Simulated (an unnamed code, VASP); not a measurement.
**Ga5N6 in VASP and in the unnamed code**

File POSCAR:

```
Ga5N6
1.0
    3.1807290383      0.0000000000      0.0000000000
    0.0000000000      3.1807290383      0.0000000000
    0.0000000000      0.0000000000     26.2455753606
N Ga
6 5
Direct
    0.0000000000      0.5000000000      0.2857624532
    0.5000000000      0.0000000000      0.3714574719
    0.0000000000      0.5000000000      0.4571524906
    0.5000000000      0.0000000000      0.5428475094
    0.0000000000      0.5000000000      0.6285425281
    0.5000000000      0.0000000000      0.7142375468
    0.5000000000      0.5000000000      0.3286099625
    0.0000000000      0.0000000000      0.4143049813
    0.5000000000      0.5000000000      0.5000000000
    0.0000000000      0.0000000000      0.5856950187
    0.5000000000      0.5000000000      0.6713900375
```

Contents of INCAR.step1:

```
PREC     = Accurate       # precision mode
ENCUT    = 520            # plane-wave cutoff, eV
ISMEAR   = 0              # smearing method
SIGMA    = 0.05           # smearing width, eV
LREAL    = False          # projectors in reciprocal space
LASPH    = True           # aspherical terms in the spheres
NELM     = 80             # most SCF steps
LDIPOL   = True         
IDIPOL   = 3            
DIPOL    = 0.5 0.5 0.500
NBANDS   = 58             # bands
GGA      = PE             # functional
ALGO     = Normal         # electronic algorithm
EDIFF    = 1E-4           # SCF threshold, eV
LWAVE    = True           # write WAVECAR
LCHARG   = False          # write CHGCAR
```

Contents of INCAR.step2:

```
PREC     = Accurate       # precision mode
ENCUT    = 520            # plane-wave cutoff, eV
EDIFF    = 1E-6           # SCF threshold, eV
ISMEAR   = 0              # smearing method
SIGMA    = 0.05           # smearing width, eV
LREAL    = False          # projectors in reciprocal space
LASPH    = True           # aspherical terms in the spheres
NELM     = 80             # most SCF steps
ALGO     = Normal         # electronic algorithm
ISIF     = 2              # what is computed and relaxed
LWAVE    = False          # write WAVECAR
LCHARG   = True           # write CHGCAR
LDIPOL   = True         
IDIPOL   = 3            
DIPOL    = 0.5 0.5 0.500
METAGGA  = R2SCAN         # meta-GGA
LMIXTAU  = True         
LELF     = True           # ELF
LVHAR    = True         
LVACPOTAV= True         
NBANDS   = 58             # bands
ISTART   = 1
```

Contents of KPOINTS:

```
Automatic mesh
0
Gamma
  8 8 1
```

Input for the unnamed code:

```yaml
crystal:
  lattice:
    - [3.1807290383, 0.0, 0.0]
    - [0.0, 3.1807290383, 0.0]
    - [0.0, 0.0, 26.2455753606]
  atoms:
    - { symbol: "N", position: [0.0, 0.5, 0.2857624532] }
    - { symbol: Ga, position: [0.5, 0.5, 0.3286099625] }
    - { symbol: "N", position: [0.5, 0.0, 0.3714574719] }
    - { symbol: Ga, position: [0.0, 0.0, 0.4143049813] }
    - { symbol: "N", position: [0.0, 0.5, 0.4571524906] }
    - { symbol: Ga, position: [0.5, 0.5, 0.5] }
    - { symbol: "N", position: [0.5, 0.0, 0.5428475094] }
    - { symbol: Ga, position: [0.0, 0.0, 0.5856950187] }
    - { symbol: "N", position: [0.0, 0.5, 0.6285425281] }
    - { symbol: Ga, position: [0.5, 0.5, 0.6713900375] }
    - { symbol: "N", position: [0.5, 0.0, 0.7142375468] }
basis:
  ecutwfc: 500
kpoints:
  mp_grid: { grid: [8, 8, 1] }
hamiltonian:
  xc: r2scan
scf:
  occupations: { method: gaussian, width: 0.05 }
output:
  forces: true
  stress: true
  eigenvalues: true
efield:
  axis: 3
  dipole_correction: true
  ramp_width: 0.04
```

Alike in both runs: task single point; functional r2SCAN; k mesh 8 × 8 × 1; occupations gaussian, width 0.05 eV; no spin polarisation.

|  | VASP | unnamed code |
| --- | --- | --- |
| version | VASP 6.6.1 | unnamed code |
| potentials or method | VASP PAW PBE potentials, release 64 (N, Ga_d) | scalar-relativistic, plane waves, PAW |
| plane-wave cutoff (eV) | 520 | 500 |
| valence electrons in the cell | 95 | 95 |

VASP gave:

| Quantity | Value |
| --- | --- |
| gap on the k mesh at the Fermi level (eV) | none |
| rms of the force components (eV/Å) | 0.581 |
| work function, face that differs most (eV) | 8.60 |

Task: What did the unnamed code give for the same quantities?

Result: gap on the k mesh at the Fermi level (eV): none; rms of the force components (eV/Å): 0.592; work function, face that differs most (eV): 8.60.

VASP's potentials were made for PBE, not for r2SCAN. A gap of «none» marks a metal or a gap that the smearing closes.

Run times:

- unnamed code: 181 s of wall time on 1 thread of an Intel Xeon at 2.5 GHz (Skylake/Cascade Lake), started by `dft run input.yaml --threads 1 --pin off --max-ram 2560MiB --backend cpu --events-out ev --progress --plain --runs-dir out`.

Each run was timed once on a shared host, so it is rough. A run may also have computed things that aren't shown. The unnamed code was a development build. These times show the scale of the cost.
